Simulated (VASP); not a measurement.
# AlN (R-3m) in VASP: settings compared

The runs below take AlN through single point, with HSE06, r2SCAN.

All numbers are computed with VASP 6.6.1; they aren't measurements. Logs are shortened: lines on timing, memory, paths and dates and some standing lists are left out, and cuts for length are marked.

## 1. The cell of the first run

Symmetry: R-3m, No. 166, trigonal system. Conventional cell: a = 2.769 Å, b = 2.769 Å, c = 7.024 Å, α = 90.00°, β = 90.00°, γ = 120.00°. Within 2.6 Å of Al (site symmetry -3m) lie 6 N at 1.98 Å. N (site symmetry -3m) has 6 Al at 1.98 Å within 2.6 Å.

## 2. Single point, HSE06 (epitaxial 111 strain -3.0%)

POSCAR reads:

```
AlN
1.0
    0.0461478504      2.0044502490      2.0044502490
    2.0044502490      0.0461478504      2.0044502490
    2.0044502490      2.0044502490      0.0461478504
Al N
1 1
Direct
    0.0000000000      0.0000000000      0.0000000000
    0.5000000000      0.5000000000      0.5000000000
```

INCAR.step1 reads:

```
SYSTEM = AlN
  PREC = Accurate
  ENCUT = 520
  EDIFF = 1E-5
  ISMEAR = 0
  SIGMA = 0.01
  LREAL = .FALSE.
  LASPH = .TRUE.
  NELM = 100
  ALGO = Normal
  ISIF = 2
  LWAVE = .TRUE.
  LCHARG = .FALSE.
  NBANDS = 11
  GGA = PE
```

INCAR.step2 reads:

```
SYSTEM = AlN
  PREC = Accurate
  ENCUT = 520
  EDIFF = 1E-6
  ISMEAR = 0
  SIGMA = 0.01
  LREAL = .FALSE.
  LASPH = .TRUE.
  NELM = 100
  ALGO = Normal
  ISIF = 2
  LWAVE = .FALSE.
  LCHARG = .FALSE.
  GGA = PE
  LHFCALC = .TRUE.
  HFSCREEN = 0.2079
  PRECFOCK = Normal
  NBANDS = 11
  ISTART = 1
```

KPOINTS reads:

```
regular mesh
0
G
  8 8 8
  0 0 0
```

Potentials or basis: VASP PAW PBE potentials, release 64 (Al, N).

The run is started by

```console
> cat potpaw_PBE.64/Al/POTCAR potpaw_PBE.64/N/POTCAR > POTCAR
> cp INCAR.step1 INCAR
> mpirun -np 1 vasp_std > vasp.out
> cp INCAR.step2 INCAR
> mpirun -np 1 vasp_std > vasp.out
```

OUTCAR:

```text
SYSTEM = AlN
   PREC = Accurate
   ENCUT = 520
   EDIFF = 1E-6
   ISMEAR = 0
   LREAL = .FALSE.
   LASPH = .TRUE.
   NELM = 100
   ISIF = 2
   GGA = PE
   LHFCALC = .TRUE.
   HFSCREEN = 0.2079
   PRECFOCK = Normal
   ISTART = 1

 ion  position               nearest neighbor table
   1  0.000  0.000  0.000-   2 1.98   2 1.98   2 1.98   2 1.98   2 1.98   2 1.98
   2  0.500  0.500  0.500-   1 1.98   1 1.98   1 1.98   1 1.98   1 1.98   1 1.98

  LATTYP: Found a trigonal (rhomboedric) cell.
 ALAT       =     2.8350963344
 COS(alpha) =     0.5228841209

  Lattice vectors:

 A1 = (   0.0461478504,   2.0044502490,   2.0044502490)
 A2 = (   2.0044502490,   0.0461478504,   2.0044502490)
 A3 = (   2.0044502490,   2.0044502490,   0.0461478504)

Analysis of symmetry for initial positions (statically):
=====================================================================
 Subroutine PRICEL returns:
 Original cell was already a primitive cell.

 Routine SETGRP: Setting up the symmetry group for a
 trigonal (rhombohedral) supercell.

 Subroutine GETGRP returns: Found 12 space group operations
 (whereof 12 operations were pure point group operations)
 out of a pool of 12 trial point group operations.

The static configuration has the point symmetry D_3d.

Analysis of symmetry for dynamics (positions and initial velocities):
=====================================================================
 Subroutine PRICEL returns:
 Original cell was already a primitive cell.

 Routine SETGRP: Setting up the symmetry group for a
 trigonal (rhombohedral) supercell.

 Subroutine GETGRP returns: Found 12 space group operations
 (whereof 12 operations were pure point group operations)
 out of a pool of 12 trial point group operations.

The dynamic configuration has the point symmetry D_3d.

 Subroutine INISYM returns: Found 12 space group operations
 (whereof 12 operations are pure point group operations),
 and found     1 'primitive' translations

----------------------------------------------------------------------------------------

                                     Primitive cell

  volume of cell :      15.5509

  direct lattice vectors                    reciprocal lattice vectors
     0.046147850  2.004450249  2.004450249    -0.258228848  0.252417516  0.252417516
     2.004450249  0.046147850  2.004450249     0.252417516 -0.258228848  0.252417516
     2.004450249  2.004450249  0.046147850     0.252417516  0.252417516 -0.258228848

  length of vectors
     2.835096334  2.835096334  2.835096334     0.440580688  0.440580688  0.440580688
[... 100 lines left out ...]
     AMIX     =   0.40;   BMIX     =  1.00
     AMIX_MAG =   1.60;   BMIX_MAG =  1.00
  volume/ion in A,a.u.               =       7.78        52.47
  Fermi-wavevector in a.u.,A,eV,Ry     =   1.311756  2.478859 23.411588  1.720703
  Thomas-Fermi vector in A             =   2.442195
   LORBIT       =      0    0 simple, 1 ext, 2 COOP (PROOUT), +10 PAW based schemes
   GGA     = PE    functional components
   LHFCALC =     T    Hartree Fock is set to
   PRECFOCK=normal    Normal, Fast or Accurate (Low or Medium for compatibility)
   ENCUT4O =  -1.0   cutoff for four orbital integrals eV
   NKREDX  =     1    reduce k-point grid by
   NKREDY  =     1    reduce k-point grid by
   NKREDZ  =     1    reduce k-point grid by
   AEXX    =    0.2500 exact exchange contribution
   HFSCREEN=    0.2079 screening length (either q_TF or 0.3 A-1)
   HFSCREENC=   0.2079 screening length for correlation (either q_TF or 0.3 A-1)
   ENCUTFOCK=  -1.0 apply spherical cutoff to Coloumb kernel
   IVDW    =     0    specifies the selected vdW correction
   LEPSILON=     F    determine dielectric tensor
   LRPA    =     F    only Hartree local field effects (RPA)
 non-spin polarized calculation
 Gauss-broadening in eV      SIGMA  =   0.01
  energy-cutoff  :      520.00
  volume of cell :       15.55
 maximum number of plane-waves:       427
 NGX is ok and might be reduce to    24

 number of electron       8.0000000 magnetization

 Free energy of the ion-electron system (eV)
  ---------------------------------------------------
  ext. energy  EPLUGINS =         0.00000000
  ---------------------------------------------------
  free energy    TOTEN  =       -17.06557272 eV

  energy without entropy =      -17.06557272  energy(sigma->0) =      -17.06557272

 E-fermi :  10.1517     XC(G=0): -10.2789

 val. band max:       10.0741877967   @ k =   0.0000   0.0000   0.0000
 cond. band min:      16.0660034560   @ k =   0.5000   0.5000   0.0000
 fundamental gap:      5.9918156594
 Fermi energy:        10.1516801803

 k-point     1 :       0.0000    0.0000    0.0000
  band No.  band energies     occupation
      1      -9.9140      2.00000
      2       9.5432      2.00000
      3      10.0742      2.00000
      4      10.0742      2.00000
      5      17.9848      0.00000
      6      23.2799      0.00000
      7      24.3173      0.00000
      8      24.3173      0.00000
      9      29.2267      0.00000
     10      30.1243      0.00000
     11      30.1243      0.00000
[... 309 lines left out ...]
 k-point    24 :       0.3750    0.1250    0.1250
  band No.  band energies     occupation
      1      -7.7848      2.00000
      2       4.1895      2.00000
      3       7.1863      2.00000
      4       9.2601      2.00000
      5      19.6406      0.00000
      6      22.8068      0.00000
      7      23.9565      0.00000
      8      24.4213      0.00000
      9      28.2430      0.00000
     10      30.7079      0.00000
     11      31.9115      0.00000

 [... further k-points ...]

------------------------ aborting loop because EDIFF is reached ----------------------------------------

  FORCE on cell =-STRESS in cart. coord.  units (eV):
  Direction    XX          YY          ZZ          XY          YZ          ZX
  --------------------------------------------------------------------------------------
  -------------------------------------------------------------------------------------
  Total        1.5569728      1.5569728      1.5569728     -0.8353261     -0.8353261     -0.8353261
  in kB      160.4117031    160.4117031    160.4117031    -86.0619347    -86.0619347    -86.0619347
  external PRESSURE =     160.4117031 kB  Pullay stress =       0.0000000 kB

 VOLUME and BASIS-vectors are now :
 -----------------------------------------------------------------------------
  energy-cutoff  :      520.00
  volume of cell :       15.55
      direct lattice vectors                 reciprocal lattice vectors
     0.046147850  2.004450249  2.004450249    -0.258228848  0.252417516  0.252417516
     2.004450249  0.046147850  2.004450249     0.252417516 -0.258228848  0.252417516
     2.004450249  2.004450249  0.046147850     0.252417516  0.252417516 -0.258228848

 POSITION                                       TOTAL-FORCE (eV/Angst)
 -----------------------------------------------------------------------------------
      0.00000      0.00000      0.00000        -0.000000      0.000000     -0.000000
      2.02752      2.02752      2.02752         0.000000     -0.000000      0.000000
 -----------------------------------------------------------------------------------
    total drift:                               -0.000013     -0.000045     -0.000006

  FREE ENERGIE OF THE ION-ELECTRON SYSTEM (eV)
  ---------------------------------------------------
  free  energy   TOTEN  =       -17.0655727164 eV

  energy  without entropy=      -17.0655727164  energy(sigma->0) =      -17.06557272
```

OUTCAR.step1:

```text
SYSTEM = AlN
   PREC = Accurate
   ENCUT = 520
   EDIFF = 1E-5
   ISMEAR = 0
   LREAL = .FALSE.
   LASPH = .TRUE.
[... 559 lines left out ...]
      0.00000      0.00000      0.00000        -0.000000      0.000000     -0.000000
      2.02752      2.02752      2.02752         0.000000     -0.000000      0.000000
 -----------------------------------------------------------------------------------
    total drift:                               -0.000000     -0.000000      0.000000

  FREE ENERGIE OF THE ION-ELECTRON SYSTEM (eV)
  ---------------------------------------------------
  free  energy   TOTEN  =       -14.4281462973 eV

  energy  without entropy=      -14.4281462973  energy(sigma->0) =      -14.42814630
```

Run time: 27 min. Hardware: 1 thread of AMD EPYC 7R13 (Zen 3), shared host; peak memory 0.22 GiB.

Results:

```yaml
Free_energy: -17.0656 eV
Pressure: 16.0 GPa
Band_gap_on_the_k_mesh: 5.99 eV (least direct gap 7.91 eV)
```

Caveat: the cell differs from its parent crystal (epitaxial 111 strain -3.0%); the cell stands under pressure; the structure was generated, so it needn't be the stable form of AlN; the PAW data sets were made with another functional, which shifts forces and pressure a little. A k mesh can miss the band edges.

## 3. Single point, r2SCAN (epitaxial 111 strain +2.0%)

POSCAR reads:

```
AlN
1.0
   -0.0305421262      2.0287036950      2.0287036950
    2.0287036950     -0.0305421262      2.0287036950
    2.0287036950      2.0287036950     -0.0305421262
Al N
1 1
Direct
    0.0000000000      0.0000000000      0.0000000000
    0.5000000000      0.5000000000      0.5000000000
```

INCAR.step1 reads:

```
PREC = Accurate
ENCUT = 520
ISMEAR = 0
SIGMA = 0.01
LREAL = False
LASPH = True
NELM = 100
NBANDS = 11
GGA = PE
ALGO = Normal
EDIFF = 1E-4
LWAVE = True
LCHARG = False
```

INCAR.step2 reads:

```
PREC = Accurate
ENCUT = 520
EDIFF = 1E-7
ISMEAR = 0
SIGMA = 0.01
LREAL = False
LASPH = True
NELM = 100
ALGO = Normal
ISIF = 2
LWAVE = False
LCHARG = True
METAGGA = R2SCAN
LMIXTAU = True
LELF = True
LVHAR = True
NBANDS = 11
ISTART = 1
```

KPOINTS reads:

```
regular mesh
0
Gamma
  10 10 10
```

Potentials or basis: VASP PAW PBE potentials, release 64 (Al, N).

The run is started by

```console
> cat potpaw_PBE.64/Al/POTCAR potpaw_PBE.64/N/POTCAR > POTCAR
> cp INCAR.step1 INCAR
> mpirun -np 1 vasp_std > vasp.out
> cp INCAR.step2 INCAR
> mpirun -np 1 vasp_std > vasp.out
```

Run time: 55 s. Hardware: 1 thread of AMD EPYC 9R45 (Zen 5), shared host; peak memory 0.12 GiB.

It converged, with:

```
Free energy            : -18.8642 eV
Pressure               : -10.2 GPa
Band gap on the k mesh : 4.89 eV (least direct gap 5.80 eV)
```

Stress tensor (GPa, compression positive):
```
-10.22   4.71   4.71
  4.71 -10.22   4.71
  4.71   4.71 -10.22
```

Levels at points of the mesh, in eV from the valence-band top:
```tsv
k point	band 1	band 2	band 3	band 4	band 5	band 6	band 7	band 8
(0.00, 0.00, 0.00)	-18.31	-0.30	-0.30	0.00	5.80	12.37	12.37	13.09
(0.50, 0.00, 0.00)	-15.23	-8.49	-1.34	-1.14	6.58	11.42	11.70	13.83
(0.50, 0.50, 0.00)	-14.27	-7.53	-3.17	-2.85	4.89	5.90	14.72	17.88
(0.50, 0.50, 0.50)	-15.08	-8.27	-1.45	-1.45	6.18	11.07	11.07	14.13
```

Caveat: the cell differs from its parent crystal (epitaxial 111 strain +2.0%); the cell stands under tension; the structure was generated, so it needn't be the stable form of AlN; the PAW data sets were made with another functional, which shifts forces and pressure a little. A k mesh can miss the band edges.
